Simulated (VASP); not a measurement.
## KI: single point with r2SCAN

The system is KI.

```
K I
1.0
     3.40759    3.40759    0.00000
    -3.40759    3.40759    0.00000
     0.00000    3.40759    3.40759
K I
1 1
Direct
  0.00000 0.00000 0.00000
  0.50000 0.50000 0.00000
```

```yaml
Program: VASP 6.6.1
Task: single point
Functional: r2SCAN
Potentials_or_basis: VASP PAW PBE potentials, release 64 (K_sv, I)
Cutoff: 520 eV
k_mesh: 6 × 6 × 6
Occupations: gaussian, width 0.01 eV
Spin: no spin polarisation
Dipole_correction: no
Further_INCAR_settings: ALGO = Normal; EDIFF = 1e-06; NBANDS = 15
```

```
Pressure               : 2.0 GPa
Band gap on the k mesh : 4.91 eV
```

Levels at points of the mesh, in eV from the valence-band top:
| k point | band 5 | band 6 | band 7 | band 8 | band 9 | band 10 | band 11 | band 12 |
| --- | --- | --- | --- | --- | --- | --- | --- | --- |
| (0.00, 0.00, 0.00) | -11.00 | 0.00 | 0.00 | 0.00 | 4.91 | 6.97 | 6.97 | 6.97 |
| (0.50, 0.00, 0.00) | -10.53 | -1.59 | -0.44 | -0.44 | 6.13 | 8.62 | 8.98 | 8.98 |
| (0.50, 0.50, 0.00) | -10.79 | -1.20 | -0.44 | -0.44 | 5.17 | 6.76 | 8.92 | 9.90 |

It took 40 s on 1 thread of Intel Xeon 8481C, on a shared host, peak memory 0.22 GiB.

Caveat: the PAW data sets were made with another functional, which shifts forces and pressure a little; spin-orbit coupling is left out, which moves the levels of the heavy elements. r2SCAN opens gaps a little over a GGA but as a rule still falls short of measured ones.
